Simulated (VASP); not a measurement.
Input of a VASP 6.6.1 run:

Contents of POSCAR:

```
CaO
1.0
    3.9810268624      0.0000000000      0.0000000000
   -1.9905134312      3.4476703960      0.0000000000
    0.0000000000      0.0000000000      4.7701156015
Ca O
2 2
Direct
    0.3333333333      0.6666666667      0.2500000000
    0.6666666667      0.3333333333      0.7500000000
    0.6666666667      0.3333333333      0.2500000000
    0.3333333333      0.6666666667      0.7500000000
```

The input INCAR.step1:

```
SYSTEM = CaO
PREC = Accurate
ENCUT = 520
EDIFF = 1E-5
ISMEAR = 0
SIGMA = 0.01
LREAL = .FALSE.
LASPH = .TRUE.
NELM = 60
ALGO = Normal
ISIF = 2
LWAVE = .TRUE.
NBANDS = 24
GGA = PE
KPAR = 4
```

The input INCAR.step2:

```
SYSTEM = CaO
PREC = Accurate
ENCUT = 520
EDIFF = 1E-6
ISMEAR = 0
SIGMA = 0.01
LREAL = .FALSE.
LASPH = .TRUE.
NELM = 60
ALGO = Normal
ISIF = 2
LWAVE = .FALSE.
LCHARG = .TRUE.
GGA = PE
LHFCALC = .TRUE.
AEXX = 0.25
PRECFOCK = Normal
LVHAR = .TRUE.
NBANDS = 24
ISTART = 1
KPAR = 4
```

The input KPOINTS:

```
Automatic mesh
0
G
  6 6 4
  0 0 0
```

Potentials or basis: VASP PAW PBE potentials, release 64 (Ca_sv, O).

Command:

```console
$ cat potpaw_PBE.64/Ca_sv/POTCAR potpaw_PBE.64/O/POTCAR > POTCAR
$ cp INCAR.step1 INCAR
$ mpirun -np 4 vasp_std > vasp.out
$ cp INCAR.step2 INCAR
$ mpirun -np 4 vasp_std > vasp.out
```

**Question.** Estimate the pressure.

**Answer.** 0.7 GPa.

**Question.** What does it give for the band gap on the k mesh?

**Answer.** 5.27 eV.

Caveat: the PAW data sets were made with another functional, which shifts forces and pressure a little.

The PBE0 single point behind this (4 atoms in its input) took 41 min of wall time on 4 MPI ranks of Intel Xeon Platinum 8488C (Sapphire Rapids). The host was shared with other jobs, which can slow a run.
